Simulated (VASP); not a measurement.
Here is a VASP 6.6.1 calculation.

INCAR

```
PREC     = Accurate       # precision mode
ENCUT    = 520            # plane-wave cutoff, eV
EDIFF    = 1E-7           # SCF threshold, eV
ISMEAR   = -1             # smearing method
SIGMA    = 0.05           # smearing width, eV
LREAL    = False          # projectors in reciprocal space
LASPH    = True           # aspherical terms in the spheres
NELM     = 60             # most SCF steps
ALGO     = Normal         # electronic algorithm
ISIF     = 2              # what is computed and relaxed
LWAVE    = False          # write WAVECAR
LCHARG   = True           # write CHGCAR
GGA      = PS             # functional
LELF     = True           # ELF
LVHAR    = True         
NBANDS   = 14             # bands
```

File KPOINTS:

```
Automatic mesh
0
Gamma
  16 16 16
```

File POSCAR:

```
Rh
1.0
   -1.5352276116      1.5352276116      1.5352276116
    1.5352276116     -1.5352276116      1.5352276116
    1.5352276116      1.5352276116     -1.5352276116
Rh
1
Direct
    0.0000000000      0.0000000000      0.0000000000
```

Potentials or basis: VASP PAW PBE potentials, release 64 (Rh_pv).

Run with:

```console
$ cat potpaw_PBE.64/Rh_pv/POTCAR > POTCAR
$ mpirun -np 1 vasp_std > vasp.out
```

(1) Predict the pressure.

Answers

(1) -9.9 GPa.

Caveat: the PAW data sets were made with another functional, which shifts forces and pressure a little.

Run time: the PBEsol single point behind this needed 9 s (wall time) on one MPI rank of Intel Xeon 6975P-C (Granite Rapids). The host was shared with other jobs.
